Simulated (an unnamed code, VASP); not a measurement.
**One calculation of Si, two programs**

The input INCAR:

```
ALGO = Normal
EDIFF = 1E-6
ENCUT = 520
GGA = PS
ISIF = 2
ISMEAR = 0
LASPH = T
LCHARG = F
LREAL = F
LWAVE = F
NBANDS = 26
NELM = 60
PREC = Accurate
SIGMA = 0.15
```

Contents of KPOINTS:

```
k-points
0
Gamma
  10 10 10
```

Contents of POSCAR:

```
Si
1.0
   -3.1763518391      3.1763518391      3.3332636200
    3.1763518391     -3.1763518391      3.3332636200
    3.1763518391      3.1763518391     -3.3332636200
Si
8
Direct
    0.2047947401      0.2047947401      0.2047947401
    0.5000000000      0.0000000000      0.2952052599
    0.2952052599      0.5000000000      0.0000000000
    0.0000000000      0.2952052599      0.5000000000
    0.7952052599      0.7952052599      0.7952052599
    0.5000000000      0.0000000000      0.7047947401
    0.7047947401      0.5000000000      0.0000000000
    0.0000000000      0.7047947401      0.5000000000
```

Input for the unnamed code:

```yaml
crystal:
  lattice:
    - [-3.1763518391, 3.1763518391, 3.33326362]
    - [3.1763518391, -3.1763518391, 3.33326362]
    - [3.1763518391, 3.1763518391, -3.33326362]
  atoms:
    - { symbol: Si, position: [0.2047947401, 0.2047947401, 0.2047947401] }
    - { symbol: Si, position: [0.5, 0.0, 0.2952052599] }
    - { symbol: Si, position: [0.2952052599, 0.5, 0.0] }
    - { symbol: Si, position: [0.0, 0.2952052599, 0.5] }
    - { symbol: Si, position: [0.7952052599, 0.7952052599, 0.7952052599] }
    - { symbol: Si, position: [0.5, 0.0, 0.7047947401] }
    - { symbol: Si, position: [0.7047947401, 0.5, 0.0] }
    - { symbol: Si, position: [0.0, 0.7047947401, 0.5] }
basis:
  ecutwfc: 420
kpoints:
  mp_grid: { grid: [10, 10, 10] }
hamiltonian:
  xc: pbesol
  pseudopotentials: { kind: paw, paw: { folder: soft_1 } }
scf:
  occupations: { method: gaussian, width: 0.15 }
output:
  forces: true
  stress: true
  eigenvalues: true
```

Alike in both runs: task single point; functional PBEsol; k mesh 10 × 10 × 10; occupations gaussian, width 0.15 eV; no spin polarisation.

|  | VASP | unnamed code |
| --- | --- | --- |
| version | VASP 6.6.1 | unnamed code |
| potentials or method | VASP PAW PBE potentials, release 64 (Si) | scalar-relativistic, plane waves, PAW |
| plane-wave cutoff (eV) | 520 | 420 |
| valence electrons in the cell | 32 | 32 |

```csv
,VASP,unnamed code,unnamed code less VASP
gap on the k mesh at the Fermi level (eV),none,none,-
pressure (GPa),8.1,7.9,-0.15
"traceless stress, the component that is largest in VASP (GPa)",-5.37,-5.36,+0.007
rms of the force components (eV/Å),0.314,0.309,-0.0052
```

VASP's potentials were made for PBE, not for PBEsol, and the unnamed code warns of the same on its side. Atom by atom the forces differ by 0.007 eV/Å (rms over components). A gap of «none» marks a metal or a gap that the smearing closes. The functional is the same, so the differences come from potentials, cutoffs and numerics.

Time and hardware:

- unnamed code: 2.9 s of wall time on 4 threads of an AMD EPYC 9R45 (Zen 5), started by `dft run input.yaml --threads 4 --pin off --max-ram 8192MiB --backend cpu --events-out ev --progress --plain --runs-dir out`.

Each run was timed once on a shared host, so it is rough. A time includes anything else that the run computed. The unnamed code was a development build. These times show the scale of the cost.
